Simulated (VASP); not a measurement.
Runs of VASP 6.6.1 on MgO. The structure is that of space group P-6m2 (No. 187), or close to it. The cells are those of the table. 

```csv
cell,gap on the mesh (eV)
"a = 3.349, b = 3.349, c = 28.000 Å, angles 90.0, 90.0, 120.0°, 2 atoms",3.25
"a = 3.391, b = 3.391, c = 28.000 Å, angles 90.0, 90.0, 120.0°, 2 atoms",(a)
"a = 3.221, b = 3.221, c = 28.000 Å, angles 90.0, 90.0, 120.0°, 2 atoms",3.55
"a = 3.306, b = 3.306, c = 28.000 Å, angles 90.0, 90.0, 120.0°, 2 atoms",3.36
```

Alike in all rows: task single point; level PBE; potentials or basis VASP PAW PBE potentials, release 64 (Mg, O); no spin polarisation; k mesh 9 × 9 × 1; cutoff (eV) 520; smearing gaussian 0.02 eV.

**Question.** Fill in the values left out.

**Answer.** (a) 3.15.

A k mesh can miss the band edges.

Timing: 4 timed runs behind this (PBE single point; inputs of 2 atoms) needed 70 to 91 s of wall time each, on one MPI rank of Intel Xeon 8481C. Launch command: `mpirun -np 1 vasp_std > vasp.out`. The hosts were shared, so the times are rough.
